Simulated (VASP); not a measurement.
# AcAs (F-43m) in VASP: single point with PBE

Aim: the single point of AcAs with PBE.

All numbers are computed with VASP 6.6.1; they aren't measurements. Logs are shortened: lines on timing, memory, paths and dates and some standing lists are left out, and cuts for length are marked.

## Step 1: The cell of the first run

It takes space group F-43m (No. 216, cubic). The conventional cell has a = 7.052 Å, b = 7.052 Å, c = 7.052 Å, α = 90.00°, β = 90.00°, γ = 90.00°. Within 4.0 Å of Ac (site symmetry -43m) lie 4 As at 3.05 Å. Within 4.0 Å of As (site symmetry -43m) lie 4 Ac at 3.05 Å.

## Step 2: Single point, PBE

Input file POSCAR:

```
AcAs
1.0
    0.0000000000      3.5258435253      3.5258435253
    3.5258435253      0.0000000000      3.5258435253
    3.5258435253      3.5258435253      0.0000000000
Ac As
1 1
Direct
    0.0000000000      0.0000000000      0.0000000000
    0.2500000000      0.2500000000      0.2500000000
```

Input file INCAR.step1:

```
PREC = Accurate ; ENCUT = 520
EDIFF = 1E-6 ; ISMEAR = 0
SIGMA = 0.05 ; LREAL = F
LASPH = T ; NELM = 60
ALGO = Fast ; ISIF = 2
LWAVE = F ; LCHARG = T
LMAXMIX = 6 ; GGA = PE
NBANDS = 15
```

Input file KPOINTS.step1:

```
regular mesh
0
Gamma
  6 6 6
```

Input file INCAR.step2:

```
PREC = Accurate ; ENCUT = 520
EDIFF = 1E-6 ; ISMEAR = -5
SIGMA = 0.05 ; LREAL = F
LASPH = T ; NELM = 60
ALGO = Fast ; ISIF = 2
LWAVE = F ; LCHARG = F
LMAXMIX = 6 ; GGA = PE
LORBIT = 10 ; NBANDS = 15
NEDOS = 1001 ; ICHARG = 11
```

Input file KPOINTS.step2:

```
regular mesh
0
Gamma
  9 9 9
```

Potentials or basis: VASP PAW PBE potentials, release 64 (Ac, As).

Run with:

```console
$ cat potpaw_PBE.64/Ac/POTCAR potpaw_PBE.64/As/POTCAR > POTCAR
$ cp INCAR.step1 INCAR
$ cp KPOINTS.step1 KPOINTS
$ mpirun -np 1 vasp_std > vasp.out
$ cp INCAR.step2 INCAR
$ cp KPOINTS.step2 KPOINTS
$ mpirun -np 1 vasp_std > vasp.out
```

OUTCAR:

```text
PREC = Accurate
   ENCUT = 520
   EDIFF = 1E-6
   ISMEAR = -5
   LREAL = F
   LASPH = T
   NELM = 60
   ISIF = 2
   GGA = PE
   LORBIT = 10
   ICHARG = 11

 ion  position               nearest neighbor table
   1  0.000  0.000  0.000-   2 3.05   2 3.05   2 3.05   2 3.05
   2  0.250  0.250  0.250-   1 3.05   1 3.05   1 3.05   1 3.05

  LATTYP: Found a face centered cubic cell.
 ALAT       =     7.0516870506

  Lattice vectors:

 A1 = (   0.0000000000,   3.5258435253,   3.5258435253)
 A2 = (   3.5258435253,   0.0000000000,   3.5258435253)
 A3 = (   3.5258435253,   3.5258435253,   0.0000000000)

Analysis of symmetry for initial positions (statically):
=====================================================================
 Subroutine PRICEL returns:
 Original cell was already a primitive cell.

 Routine SETGRP: Setting up the symmetry group for a
 face centered cubic supercell.

 Subroutine GETGRP returns: Found 24 space group operations
 (whereof 24 operations were pure point group operations)
 out of a pool of 48 trial point group operations.

The static configuration has the point symmetry T_d .

Analysis of symmetry for dynamics (positions and initial velocities):
=====================================================================
 Subroutine PRICEL returns:
 Original cell was already a primitive cell.

 Routine SETGRP: Setting up the symmetry group for a
 face centered cubic supercell.

 Subroutine GETGRP returns: Found 24 space group operations
 (whereof 24 operations were pure point group operations)
 out of a pool of 48 trial point group operations.

The dynamic configuration has the point symmetry T_d .

 Subroutine INISYM returns: Found 24 space group operations
 (whereof 24 operations are pure point group operations),
 and found     1 'primitive' translations

----------------------------------------------------------------------------------------

                                     Primitive cell

  volume of cell :      87.6636

  direct lattice vectors                    reciprocal lattice vectors
     0.000000000  3.525843525  3.525843525    -0.141810037  0.141810037  0.141810037
     3.525843525  0.000000000  3.525843525     0.141810037 -0.141810037  0.141810037
     3.525843525  3.525843525  0.000000000     0.141810037  0.141810037 -0.141810037

  length of vectors
     4.986295732  4.986295732  4.986295732     0.245622189  0.245622189  0.245622189

  position of ions in fractional coordinates (direct lattice)
     0.000000000  0.000000000  0.000000000
     0.250000000  0.250000000  0.250000000

  ion indices of the primitive-cell ions
   primitive index   ion index
                 1           1
                 2           2

----------------------------------------------------------------------------------------

 KPOINTS: regular mesh

Automatic generation of k-mesh.
 Grid dimensions read from file:
 generate k-points for:    9    9    9

 Generating k-lattice:

  Cartesian coordinates                     Fractional coordinates (reciprocal lattice)
    -0.015756671  0.015756671  0.015756671     0.111111111  0.000000000  0.000000000
     0.015756671 -0.015756671  0.015756671     0.000000000  0.111111111  0.000000000
     0.015756671  0.015756671 -0.015756671     0.000000000  0.000000000  0.111111111

  Length of vectors
     0.027291354  0.027291354  0.027291354

  Shift w.r.t. Gamma in fractional coordinates (k-lattice)
     0.000000000  0.000000000  0.000000000

 TETIRR: Found    115 inequivalent tetrahedra from     4374

 Subroutine IBZKPT returns following result:
 ===========================================

 Found     35 irreducible k-points:

 Following reciprocal coordinates:
            Coordinates               Weight
  0.000000  0.000000  0.000000      1.000000
  0.111111  0.000000  0.000000      8.000000
  0.222222  0.000000  0.000000      8.000000
  0.333333  0.000000  0.000000      8.000000
  0.444444  0.000000  0.000000      8.000000
  0.111111  0.111111  0.000000      6.000000
[... 16 lines left out ...]
 -0.333333  0.333333  0.000000     12.000000
  0.444444  0.444444  0.000000      6.000000
 [... further k-points ...]
   k-points           NKPTS =     35   k-points in BZ     NKDIM =     35   number of bands    NBANDS=     15
   number of dos      NEDOS =   1001   number of ions     NIONS =      2
   total plane-waves  NPLWV =  64000
   dimension x,y,z NGX =    40 NGY =   40 NGZ =   40
   dimension x,y,z NGXF=    80 NGYF=   80 NGZF=   80
   ions per type =               1   1
   NGX,Y,Z   is equivalent  to a cutoff of  13.34, 13.34, 13.34 a.u.
   NGXF,Y,Z  is equivalent  to a cutoff of  26.67, 26.67, 26.67 a.u.
 SYSTEM =  unknown system
   PREC   = accura    normal or accurate (medium, high low for compatibility)
   ISTART =      0    job   : 0-new  1-cont  2-samecut
   ICHARG =     11    charge: 1-file 2-atom 10-const
   ISPIN  =      1    spin polarized calculation?
   LNONCOLLINEAR =      F non collinear calculations
   LSORBIT =      F    spin-orbit coupling
   LASPH  =      T    aspherical Exc in radial PAW
   ENCUT  =  520.0 eV  38.22 Ry    6.18 a.u.   9.27  9.27  9.27*2*pi/ulx,y,z
   NELM   =     60;   NELMIN=  2; NELMDL=  0     # of ELM steps
   EDIFF  = 0.1E-05   stopping-criterion for ELM
   LREAL  =      F    real-space projection
   EDIFFG = 0.1E-04   stopping-criterion for IOM
   NSW    =      0    number of steps for IOM
   IBRION =     -1    ionic relax: 0-MD 1-quasi-New 2-CG
   NFREE  =      0    steps in history (QN), initial steepest desc. (CG)
   ISIF   =      2    stress and relaxation
   ISYM   =      2    0-nonsym 1-usesym 2-fastsym
   POTIM  = 0.5000    time-step for ionic-motion
   TEBEG  =    0.0;   TEEND  =   0.0 temperature during run
   PSTRESS=    0.0 pullay stress
   NELECT =      16.0000    total number of electrons
   NUPDOWN=      -1.0000    fix difference up-down
   EMIN   =  10.00;   EMAX   =-10.00  energy-range for DOS
   EFERMI =   0.00;   METHOD = LEGACY
   ISMEAR =    -5;   SIGMA  =   0.05  broadening in eV -4-tet -1-fermi 0-gaus
   EFERMI_NEDOS =   21; number of points for ismear=-14 and -15
   IALGO  =     68    algorithm
   IMIX   =      4    mixing-type and parameters
     AMIX     =   0.40;   BMIX     =  1.00
     AMIX_MAG =   1.60;   BMIX_MAG =  1.00
  volume/ion in A,a.u.               =      43.83       295.79
  Fermi-wavevector in a.u.,A,eV,Ry     =   0.928628  1.754853 11.732984  0.862350
  Thomas-Fermi vector in A             =   2.054825
   LORBIT       =     10    0 simple, 1 ext, 2 COOP (PROOUT), +10 PAW based schemes
   GGA     = PE    functional components
   LHFCALC =     F    Hartree Fock is set to
   AEXX    =    0.0000 exact exchange contribution
   IVDW    =     0    specifies the selected vdW correction
   LEPSILON=     F    determine dielectric tensor
   LRPA    =     F    only Hartree local field effects (RPA)
 non-spin polarized calculation
 RMM-DIIS sequential band-by-band and
 Fermi weights with tetrahedron method with Bloechl corrections
  energy-cutoff  :      520.00
  volume of cell :       87.66
 maximum number of plane-waves:      2397
 NGX is ok and might be reduce to    40

 number of electron      16.0000000 magnetization

 Free energy of the ion-electron system (eV)
  ---------------------------------------------------
  ext. energy  EPLUGINS =         0.00000000
  ---------------------------------------------------
  free energy    TOTEN  =       -10.79862262 eV

  energy without entropy =      -10.79862262  energy(sigma->0) =      -10.79862262

 E-fermi :   2.5622     XC(G=0):  -8.0148

 val. band max:        2.5289330660   @ k =  -0.3333   0.4444   0.2222
 cond. band min:       3.6820169147   @ k =   0.0000   0.0000   0.0000
 fundamental gap:      1.1530838487
 Fermi energy:         2.5622280649

 k-point     1 :       0.0000    0.0000    0.0000
  band No.  band energies     occupation
      1     -32.1125      2.00000
      2     -11.8107      2.00000
      3     -11.8107      2.00000
      4     -11.8107      2.00000
      5      -6.5133      2.00000
      6       1.4464      2.00000
      7       1.4464      2.00000
      8       1.4464      2.00000
      9       3.6820      0.00000
     10       5.7744      0.00000
     11       5.7744      0.00000
     12       7.2675      0.00000
     13       7.2675      0.00000
     14       7.2675      0.00000
     15       8.7305      0.00000

 k-point     2 :       0.1111    0.0000    0.0000
  band No.  band energies     occupation
      1     -32.1118      2.00000
      2     -11.8515      2.00000
      3     -11.8149      2.00000
      4     -11.8149      2.00000
      5      -6.4387      2.00000
      6       1.2959      2.00000
      7       1.4958      2.00000
      8       1.4958      2.00000
      9       4.0766      0.00000
     10       5.6439      0.00000
     11       5.6439      0.00000
     12       7.1794      0.00000
     13       7.5097      0.00000
     14       7.5097      0.00000
     15       8.6833      0.00000

 k-point     3 :       0.2222    0.0000    0.0000
  band No.  band energies     occupation
      1     -32.1102      2.00000
      2     -11.9506      2.00000
      3     -11.8255      2.00000
      4     -11.8255      2.00000
      5      -6.2576      2.00000
      6       1.1154      2.00000
      7       1.6151      2.00000
      8       1.6151      2.00000
      9       4.8733      0.00000
     10       5.5070      0.00000
     11       5.5070      0.00000
     12       7.0809      0.00000
     13       7.9367      0.00000
     14       7.9376      0.00000
     15       8.4580      0.00000
[... 343 lines left out ...]
 k-point    23 :      -0.3333    0.3333    0.0000
  band No.  band energies     occupation
      1     -32.1057      2.00000
      2     -12.1078      2.00000
      3     -11.9454      2.00000
      4     -11.8703      2.00000
      5      -5.7662      2.00000
      6       1.1780      2.00000
      7       1.8564      2.00000
      8       2.1876      2.00000
      9       4.2726      0.00000
     10       5.6570      0.00000
     11       6.0702      0.00000
     12       7.7014      0.00000
     13       7.9281      0.00000
     14       8.0620      0.00000
     15       8.1342      0.00000

 k-point    24 :       0.4444    0.4444    0.0000
  band No.  band energies     occupation
      1     -32.1054      2.00000
      2     -12.1442      2.00000
      3     -11.8955      2.00000
      4     -11.8955      2.00000
      5      -5.7465      2.00000
      6       0.5795      2.00000
      7       2.5223      2.00000
      8       2.5223      2.00000
      9       4.1026      0.00000
     10       5.6947      0.00000
     11       6.9393      0.00000
     12       6.9657      0.00000
     13       6.9657      0.00000
     14       7.7818      0.00000
     15       8.0998      0.00000

 [... further k-points ...]
[... 5 lines left out ...]
  --------------------------------------------------------------------------------------
  -------------------------------------------------------------------------------------
  Total        0.0131343      0.0131343      0.0131343      0.0000000      0.0000000      0.0000000
  in kB        0.2400482      0.2400482      0.2400482      0.0000000      0.0000000      0.0000000
  external PRESSURE =       0.2400482 kB  Pullay stress =       0.0000000 kB

 VOLUME and BASIS-vectors are now :
 -----------------------------------------------------------------------------
  energy-cutoff  :      520.00
  volume of cell :       87.66
      direct lattice vectors                 reciprocal lattice vectors
     0.000000000  3.525843525  3.525843525    -0.141810037  0.141810037  0.141810037
     3.525843525  0.000000000  3.525843525     0.141810037 -0.141810037  0.141810037
     3.525843525  3.525843525  0.000000000     0.141810037  0.141810037 -0.141810037

 POSITION                                       TOTAL-FORCE (eV/Angst)
 -----------------------------------------------------------------------------------
      0.00000      0.00000      0.00000         0.000000      0.000000      0.000000
      1.76292      1.76292      1.76292        -0.000000     -0.000000     -0.000000
 -----------------------------------------------------------------------------------
    total drift:                                0.000000      0.000000      0.000000

  FREE ENERGIE OF THE ION-ELECTRON SYSTEM (eV)
  ---------------------------------------------------
  free  energy   TOTEN  =       -10.7986226215 eV

  energy  without entropy=      -10.7986226215  energy(sigma->0) =      -10.79862262

 total charge

# of ion       s       p       d       f       tot
--------------------------------------------------
    1        2.077   5.550   0.542   0.076   8.245
    2        1.212   1.628   0.005   0.000   2.846
--------------------------------------------------
tot          3.289   7.178   0.547   0.076  11.091
```

Wall time 2.3 min (1 thread of Intel Xeon Platinum 8259CL at 2.50GHz (Skylake/Cascade Lake), shared host); peak memory 0.26 GiB.

Results:

| Property | Result |
| --- | --- |
| Valence electrons inside the program's atomic spheres | Ac 8.24; As 2.85 |

Caveat: spin-orbit coupling is left out, which moves the levels of the heavy elements.
